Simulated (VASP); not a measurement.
# Ge (Fd-3m) in VASP: single point with PBE

Aim: the single point of Ge with PBE.

All numbers are computed with VASP 6.6.1; they aren't measurements. Logs are shortened: lines on timing, memory, paths and dates and some standing lists are left out, and cuts for length are marked.

## Step 1: The cell of the first run

The structure is cubic, space group Fd-3m (No. 227). Conventional cell: a = 5.660 Å, b = 5.660 Å, c = 5.660 Å, α = 90.00°, β = 90.00°, γ = 90.00°. Ge (site symmetry -43m) has 4 Ge at 2.45 Å within 3.2 Å.

## Step 2: Single point, PBE, collinear spin

File POSCAR:

```
Ge
1.0
    5.6600000000      0.0000000000      0.0000000000
    0.0000000000      5.6600000000      0.0000000000
    0.0000000000      0.0000000000      5.6600000000
Ge
8
Direct
    0.0000000000      0.0000000000      0.0000000000
    0.0000000000      0.5000000000      0.5000000000
    0.5000000000      0.0000000000      0.5000000000
    0.5000000000      0.5000000000      0.0000000000
    0.2500000000      0.2500000000      0.2500000000
    0.2500000000      0.7500000000      0.7500000000
    0.7500000000      0.2500000000      0.7500000000
    0.7500000000      0.7500000000      0.2500000000
```

File INCAR.step1:

```
PREC     = Accurate       # precision mode
ENCUT    = 410            # plane-wave cutoff, eV
EDIFF    = 1E-6           # SCF threshold, eV
ISMEAR   = -1             # smearing method
SIGMA    = 0.01           # smearing width, eV
LREAL    = F              # projectors in reciprocal space
LASPH    = T              # aspherical terms in the spheres
NELM     = 200            # most SCF steps
ALGO     = Normal         # electronic algorithm
ISIF     = 2              # what is computed and relaxed
LWAVE    = F              # write WAVECAR
LCHARG   = T              # write CHGCAR
ISPIN    = 2              # spin polarisation
MAGMOM   = 0 0 0 0 0.5 0.5 0.5 0.5 # initial moments
GGA      = PE             # functional
NELECT   = 113.0        
NBANDS   = 70             # bands
GGA_COMPAT= F            
NEDOS    = 2001           # points of the DOS
LORBIT   = 11             # projections on sites
```

File INCAR.step2:

```
PREC     = Accurate       # precision mode
ENCUT    = 410            # plane-wave cutoff, eV
EDIFF    = 1E-6           # SCF threshold, eV
ISMEAR   = 0              # smearing method
SIGMA    = 0.01           # smearing width, eV
LREAL    = F              # projectors in reciprocal space
LASPH    = T              # aspherical terms in the spheres
NELM     = 200            # most SCF steps
ALGO     = Normal         # electronic algorithm
ISIF     = 2              # what is computed and relaxed
LWAVE    = F              # write WAVECAR
LCHARG   = F              # write CHGCAR
ISPIN    = 2              # spin polarisation
MAGMOM   = 0 0 0 0 0.5 0.5 0.5 0.5 # initial moments
LORBIT   = 11             # projections on sites
GGA      = PE             # functional
NEDOS    = 2001           # points of the DOS
ICHARG   = 11             # starting density
NELECT   = 113.0        
GGA_COMPAT= F
```

File KPOINTS:

```
regular mesh
0
Gamma
  1 1 1
```

Potentials or basis: VASP PAW PBE potentials, release 64 (Ge_d).

The run is started by

```sh
$ cat potpaw_PBE.64/Ge_d/POTCAR > POTCAR
$ cp INCAR.step1 INCAR
$ mpirun -np 1 vasp_std > vasp.out
$ cp INCAR.step2 INCAR
$ mpirun -np 1 vasp_std > vasp.out
```

OUTCAR:

```text
PREC = Accurate
   ENCUT = 410
   EDIFF = 1E-6
   ISMEAR = 0
   LREAL = F
   LASPH = T
   NELM = 200
   ISIF = 2
   ISPIN = 2
   LORBIT = 11
   GGA = PE
   ICHARG = 11
   NELECT = 113.0

 ion  position               nearest neighbor table
   1  0.000  0.000  0.000-   5 2.45   6 2.45   7 2.45   8 2.45
   2  0.000  0.500  0.500-   5 2.45   6 2.45   7 2.45   8 2.45
   3  0.500  0.000  0.500-   5 2.45   6 2.45   7 2.45   8 2.45
   4  0.500  0.500  0.000-   5 2.45   6 2.45   7 2.45   8 2.45
   5  0.250  0.250  0.250-   1 2.45   2 2.45   3 2.45   4 2.45
   6  0.250  0.750  0.750-   1 2.45   2 2.45   3 2.45   4 2.45
   7  0.750  0.250  0.750-   1 2.45   2 2.45   3 2.45   4 2.45
   8  0.750  0.750  0.250-   1 2.45   2 2.45   3 2.45   4 2.45

  LATTYP: Found a simple cubic cell.
 ALAT       =     5.6600000000

  Lattice vectors:

 A1 = (   5.6600000000,   0.0000000000,   0.0000000000)
 A2 = (   0.0000000000,   5.6600000000,   0.0000000000)
 A3 = (   0.0000000000,   0.0000000000,   5.6600000000)

Analysis of symmetry for initial positions (statically):
=====================================================================
 Subroutine PRICEL returns following result:

  LATTYP: Found a face centered cubic cell.
 ALAT       =     5.6600000000

  Lattice vectors:

 A1 = (   2.8300000000,  -2.8300000000,   0.0000000000)
 A2 = (   2.8300000000,   0.0000000000,   2.8300000000)
 A3 = (   0.0000000000,  -2.8300000000,   2.8300000000)

   4 primitive cells build up your supercell.

 Routine SETGRP: Setting up the symmetry group for a
 simple cubic supercell.

 Subroutine GETGRP returns: Found 48 space group operations
 (whereof 24 operations were pure point group operations)
 out of a pool of 48 trial point group operations.

The static configuration has the point symmetry T_d .
 The point group associated with its full space group is O_h .

Analysis of symmetry for dynamics (positions and initial velocities):
=====================================================================
 Subroutine PRICEL returns following result:

  LATTYP: Found a face centered cubic cell.
 ALAT       =     5.6600000000

  Lattice vectors:

 A1 = (   2.8300000000,  -2.8300000000,   0.0000000000)
 A2 = (   2.8300000000,   0.0000000000,   2.8300000000)
 A3 = (   0.0000000000,  -2.8300000000,   2.8300000000)

   4 primitive cells build up your supercell.

 Routine SETGRP: Setting up the symmetry group for a
 simple cubic supercell.

 Subroutine GETGRP returns: Found 48 space group operations
 (whereof 24 operations were pure point group operations)
 out of a pool of 48 trial point group operations.

The dynamic configuration has the point symmetry T_d .
 The point group associated with its full space group is O_h .

Analysis of structural, dynamic, and magnetic symmetry:
=====================================================================
 Subroutine PRICEL returns following result:

  LATTYP: Found a face centered cubic cell.
 ALAT       =     5.6600000000

  Lattice vectors:

 A1 = (   2.8300000000,  -2.8300000000,   0.0000000000)
 A2 = (   2.8300000000,   0.0000000000,   2.8300000000)
 A3 = (   0.0000000000,  -2.8300000000,   2.8300000000)

   4 primitive cells build up your supercell.

 Routine SETGRP: Setting up the symmetry group for a
 simple cubic supercell.

 Subroutine GETGRP returns: Found 24 space group operations
 (whereof 24 operations were pure point group operations)
 out of a pool of 48 trial point group operations.

The overall configuration has the point symmetry T_d .

 Subroutine INISYM returns: Found 24 space group operations
 (whereof 24 operations are pure point group operations),
 and found     4 'primitive' translations

----------------------------------------------------------------------------------------

                                     Primitive cell

  volume of cell :      45.3304

  direct lattice vectors                    reciprocal lattice vectors
     2.830000000 -2.830000000  0.000000000     0.176678445 -0.176678445 -0.176678445
     2.830000000  0.000000000  2.830000000     0.176678445  0.176678445  0.176678445
     0.000000000 -2.830000000  2.830000000    -0.176678445 -0.176678445  0.176678445

  length of vectors
     4.002224382  4.002224382  4.002224382     0.306016044  0.306016044  0.306016044

  position of ions in fractional coordinates (direct lattice)
     0.000000000  0.000000000  0.000000000
     0.750000000  0.750000000  0.750000000

  ion indices of the primitive-cell ions
   primitive index   ion index
                 1           1
                 2           5

----------------------------------------------------------------------------------------

 KPOINTS: regular mesh

Automatic generation of k-mesh.
 Grid dimensions read from file:
 generate k-points for:    1    1    1

 Generating k-lattice:

  Cartesian coordinates                     Fractional coordinates (reciprocal lattice)
     0.176678445  0.000000000  0.000000000     1.000000000  0.000000000  0.000000000
     0.000000000  0.176678445  0.000000000     0.000000000  1.000000000  0.000000000
     0.000000000  0.000000000  0.176678445     0.000000000  0.000000000  1.000000000

  Length of vectors
     0.176678445  0.176678445  0.176678445

  Shift w.r.t. Gamma in fractional coordinates (k-lattice)
     0.000000000  0.000000000  0.000000000

 Subroutine IBZKPT returns following result:
 ===========================================

 Found      1 irreducible k-points:

 Following reciprocal coordinates:
            Coordinates               Weight
  0.000000  0.000000  0.000000      1.000000
   k-points           NKPTS =      1   k-points in BZ     NKDIM =      1   number of bands    NBANDS=     68
   number of dos      NEDOS =   2001   number of ions     NIONS =      8
   total plane-waves  NPLWV =  64000
   dimension x,y,z NGX =    40 NGY =   40 NGZ =   40
   dimension x,y,z NGXF=    80 NGYF=   80 NGZF=   80
   ions per type =               8
   NGX,Y,Z   is equivalent  to a cutoff of  11.75, 11.75, 11.75 a.u.
   NGXF,Y,Z  is equivalent  to a cutoff of  23.50, 23.50, 23.50 a.u.
 SYSTEM =  unknown system
   PREC   = accura    normal or accurate (medium, high low for compatibility)
   ISTART =      0    job   : 0-new  1-cont  2-samecut
   ICHARG =     11    charge: 1-file 2-atom 10-const
   ISPIN  =      2    spin polarized calculation?
   LNONCOLLINEAR =      F non collinear calculations
   LSORBIT =      F    spin-orbit coupling
   LASPH  =      T    aspherical Exc in radial PAW
   ENCUT  =  410.0 eV  30.13 Ry    5.49 a.u.   9.34  9.34  9.34*2*pi/ulx,y,z
   NELM   =    200;   NELMIN=  2; NELMDL=  0     # of ELM steps
   EDIFF  = 0.1E-05   stopping-criterion for ELM
   LREAL  =      F    real-space projection
   EDIFFG = 0.1E-04   stopping-criterion for IOM
   NSW    =      0    number of steps for IOM
   IBRION =     -1    ionic relax: 0-MD 1-quasi-New 2-CG
   NFREE  =      0    steps in history (QN), initial steepest desc. (CG)
   ISIF   =      2    stress and relaxation
   ISYM   =      2    0-nonsym 1-usesym 2-fastsym
   POTIM  = 0.5000    time-step for ionic-motion
   TEBEG  =    0.0;   TEEND  =   0.0 temperature during run
   PSTRESS=    0.0 pullay stress
   NELECT =     113.0000    total number of electrons
   NUPDOWN=      -1.0000    fix difference up-down
   EMIN   =  10.00;   EMAX   =-10.00  energy-range for DOS
   EFERMI =   0.00;   METHOD = LEGACY
   ISMEAR =     0;   SIGMA  =   0.01  broadening in eV -4-tet -1-fermi 0-gaus
   EFERMI_NEDOS =   21; number of points for ismear=-14 and -15
   IALGO  =     38    algorithm
   IMIX   =      4    mixing-type and parameters
     AMIX     =   0.40;   BMIX     =  1.00
     AMIX_MAG =   1.60;   BMIX_MAG =  1.00
  volume/ion in A,a.u.               =      22.67       152.95
  Fermi-wavevector in a.u.,A,eV,Ry     =   1.398356  2.642510 26.604841  1.955401
  Thomas-Fermi vector in A             =   2.521522
   LORBIT       =     11    0 simple, 1 ext, 2 COOP (PROOUT), +10 PAW based schemes
   GGA     = PE    functional components
   LHFCALC =     F    Hartree Fock is set to
   AEXX    =    0.0000 exact exchange contribution
   IVDW    =     0    specifies the selected vdW correction
   LEPSILON=     F    determine dielectric tensor
   LRPA    =     F    only Hartree local field effects (RPA)
 spin polarized calculation
 Gauss-broadening in eV      SIGMA  =   0.01
  energy-cutoff  :      410.00
  volume of cell :      181.32
 maximum number of plane-waves:      3407
 NGX is ok and might be reduce to    40

 number of electron     112.9999983 magnetization       1.0000130

 Free energy of the ion-electron system (eV)
  ---------------------------------------------------
  ext. energy  EPLUGINS =         0.00000000
  ---------------------------------------------------
  free energy    TOTEN  =       -19.16345159 eV

  energy without entropy =      -19.16345159  energy(sigma->0) =      -19.16345159

 E-fermi :   5.4212     XC(G=0):  -9.7744

 val. band max:        5.3623914570   @ k =   0.0000   0.0000   0.0000
 cond. band min:       5.5255060135   @ k =   0.0000   0.0000   0.0000
 fundamental gap:      0.1631145565
 Fermi energy:         5.4212428520

 spin component 1

 k-point     1 :       0.0000    0.0000    0.0000
  band No.  band energies     occupation
      1     -19.1948      1.00000
      2     -19.1948      1.00000
      3     -19.1948      1.00000
      4     -19.1948      1.00000
      5     -19.1948      1.00000
      6     -19.1948      1.00000
[... 60 lines left out ...]
     67      11.6236      0.00000
     68      14.5416      0.00000
 Fermi energy:         5.4212428520

 spin component 2

 k-point     1 :       0.0000    0.0000    0.0000
  band No.  band energies     occupation
      1     -19.1564      1.00000
      2     -19.1564      1.00000
      3     -19.1564      1.00000
      4     -19.1564      1.00000
      5     -19.1564      1.00000
      6     -19.1564      1.00000
[... 60 lines left out ...]
     67      11.6407      0.00000
     68      14.5543      0.00000

------------------------ aborting loop because EDIFF is reached ----------------------------------------

  FORCE on cell =-STRESS in cart. coord.  units (eV):
  Direction    XX          YY          ZZ          XY          YZ          ZX
  --------------------------------------------------------------------------------------
  -------------------------------------------------------------------------------------
  Total       28.2916856     28.2916856     28.2916856      0.0000000      0.0000000     -0.0000000
  in kB      249.9885471    249.9885471    249.9885471      0.0000000      0.0000000     -0.0000000
  external PRESSURE =     249.9885471 kB  Pullay stress =       0.0000000 kB

 VOLUME and BASIS-vectors are now :
 -----------------------------------------------------------------------------
  energy-cutoff  :      410.00
  volume of cell :      181.32
      direct lattice vectors                 reciprocal lattice vectors
     5.660000000  0.000000000  0.000000000     0.176678445  0.000000000  0.000000000
     0.000000000  5.660000000  0.000000000     0.000000000  0.176678445  0.000000000
     0.000000000  0.000000000  5.660000000     0.000000000  0.000000000  0.176678445

 POSITION                                       TOTAL-FORCE (eV/Angst)
 -----------------------------------------------------------------------------------
      0.00000      0.00000      0.00000        -0.000000      0.000000     -0.000000
      0.00000      2.83000      2.83000        -0.000000     -0.000000     -0.000000
      2.83000      0.00000      2.83000        -0.000000      0.000000     -0.000000
      2.83000      2.83000      0.00000        -0.000000     -0.000000     -0.000000
      1.41500      1.41500      1.41500         0.000000     -0.000000     -0.000000
      1.41500      4.24500      4.24500         0.000000      0.000000      0.000000
      4.24500      1.41500      4.24500         0.000000     -0.000000      0.000000
      4.24500      4.24500      1.41500         0.000000     -0.000000      0.000000
 -----------------------------------------------------------------------------------
    total drift:                                0.000000      0.000000     -0.000000

  FREE ENERGIE OF THE ION-ELECTRON SYSTEM (eV)
  ---------------------------------------------------
  free  energy   TOTEN  =       -19.1634515858 eV

  energy  without entropy=      -19.1634515858  energy(sigma->0) =      -19.16345159

 total charge

# of ion       s       p       d       tot
------------------------------------------
    1        1.102   1.428  10.029  12.559
    2        1.102   1.428  10.029  12.559
    3        1.102   1.428  10.029  12.559
    4        1.102   1.428  10.029  12.559
    5        1.102   1.428  10.029  12.559
    6        1.102   1.428  10.029  12.559
    7        1.102   1.428  10.029  12.559
    8        1.102   1.428  10.029  12.559
--------------------------------------------------
tot          8.816  11.427  80.231 100.474

 magnetization (x)

# of ion       s       p       d       tot
------------------------------------------
    1        0.110   0.003  -0.000   0.113
    2        0.110   0.003  -0.000   0.113
    3        0.110   0.003  -0.000   0.113
    4        0.110   0.003  -0.000   0.113
    5        0.110   0.003  -0.000   0.113
    6        0.110   0.003  -0.000   0.113
    7        0.110   0.003  -0.000   0.113
    8        0.110   0.003  -0.000   0.113
--------------------------------------------------
tot          0.882   0.027  -0.004   0.906
```

Wall time 1.7 min (1 thread of Intel Xeon 8481C, shared host); peak memory 0.27 GiB.

What came out:

- Net moment: 1.00 μB per cell
- Site moments: Ge +0.11 μB
- Valence electrons inside the program's atomic spheres: Ge 12.56

Levels at points of the mesh, in eV from the Fermi level:
Spin up:
```
           k point  band 54  band 55  band 56  band 57  band 58  band 59  band 60  band 61
(0.00, 0.00, 0.00)    -0.14    -0.14    -0.14    -0.10     0.42     0.42     0.42     0.42
```
Spin down:
```
           k point  band 54  band 55  band 56  band 57  band 58  band 59
(0.00, 0.00, 0.00)    -0.06    -0.06    -0.06     0.10     0.50     0.50
```

Caveat: the k points lie up to 1.11 Å⁻¹ apart, too coarse for converged energies, forces and pressures; the cell carries a net charge on a neutralising background, which shifts energy and pressure; the cell is charged against a uniform background, so pressure and absolute levels hang on convention.
